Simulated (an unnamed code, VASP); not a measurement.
## Zr2CO2: VASP beside the unnamed code

INCAR

```
SYSTEM = Zr2CO2
  ALGO = Normal
  DIPOL = 0.5 0.5 0.500
  EDIFF = 1E-6
  EDIFFG = -0.01
  ENCUT = 520
  GGA = PE
  IBRION = 2
  IDIPOL = 3
  ISIF = 2
  ISMEAR = 0
  IVDW = 12
  LASPH = .TRUE.
  LCHARG = .FALSE.
  LDIPOL = .TRUE.
  LREAL = .FALSE.
  LUSENCCL = .FALSE.
  LWAVE = .FALSE.
  NELM = 100
  NSW = 60
  PREC = Accurate
  SIGMA = 0.02
```

The input KPOINTS:

```
k-points
0
G
  12 12 1
  0 0 0
```

Contents of POSCAR:

```
Zr2CO2
1.0
    3.1314462698      0.0000000000      0.0000000000
   -1.5657231349      2.7672571635      0.0000000000
    0.0000000000      0.0000000000     34.0000000000
Zr C O
2 1 2
Direct
    0.3333333333      0.6666666667      0.5434577247
    0.6666666667      0.3333333333      0.4565422753
    0.0000000000      0.0000000000      0.5000000000
    0.0000000000      0.0000000000      0.5751873716
    0.0000000000      0.0000000000      0.4248126284
```

Input for the unnamed code:

```yaml
crystal:
  lattice:
    - [3.1314462698, 0.0, 0.0]
    - [-1.5657231349, 2.7672571635, 0.0]
    - [0.0, 0.0, 34.0]
  atoms:
    - { symbol: Zr, position: [0.3333333333, 0.6666666667, 0.5434577247] }
    - { symbol: Zr, position: [0.6666666667, 0.3333333333, 0.4565422753] }
    - { symbol: C, position: [0.0, 0.0, 0.5] }
    - { symbol: O, position: [0.0, 0.0, 0.5751873716] }
    - { symbol: O, position: [0.0, 0.0, 0.4248126284] }
  periodic: [true, true, false]
basis:
  ecutwfc: 420
kpoints:
  mp_grid: { grid: [12, 12, 1] }
  band_path:
    path:
      - [0, 0, 0]
      - [0.5, 0, 0]
      - [0.3333333333333, 0.3333333333333, 0]
      - [0, 0, 0]
    npoints: 8
hamiltonian:
  xc: pbe
  dispersion: d3bj
scf:
  occupations: { method: gaussian, width: 0.02 }
output:
  forces: true
  stress: true
  eigenvalues: true
  write_density: true
  write_potential: true
  elf: true
  volumetric_format: npy
relax:
  adjacent_minimum: "off"
  f_tol: 0.01
  max_steps: 40
```

Change from the starting cell: strain along x -0.020, atoms relaxed.

Alike in both runs: task relaxation of the atoms; functional PBE; dispersion D3(BJ); k mesh 12 × 12 × 1; occupations gaussian, width 0.02 eV; no spin polarisation.

```csv
,VASP,unnamed code
version,VASP 6.6.1,unnamed code
potentials or method,"VASP PAW PBE potentials, release 64 (Zr_sv, C, O), cutoff 520 eV","scalar-relativistic, plane waves, PAW"
valence electrons in the cell,40,40
```

```tsv
	VASP	unnamed code	unnamed code less VASP
gap on the k mesh at the Fermi level, each at its own relaxed structure (eV)	0.50	0.51	+0.007
```

The unnamed code's warnings: stress scf threshold loose, xc potential rough in thin density.

Run times:

- unnamed code: 94 s of wall time on 1 thread (processor not recorded), started by `dft run input.yaml --threads 1 --pin off --max-ram 3072MiB --backend cpu --events-out ev --progress --plain --runs-dir out`.

Each run was timed once on a host shared with other jobs, which can slow it. The unnamed code's time covers its whole relaxation, of 5 steps. The unnamed code was a development build.
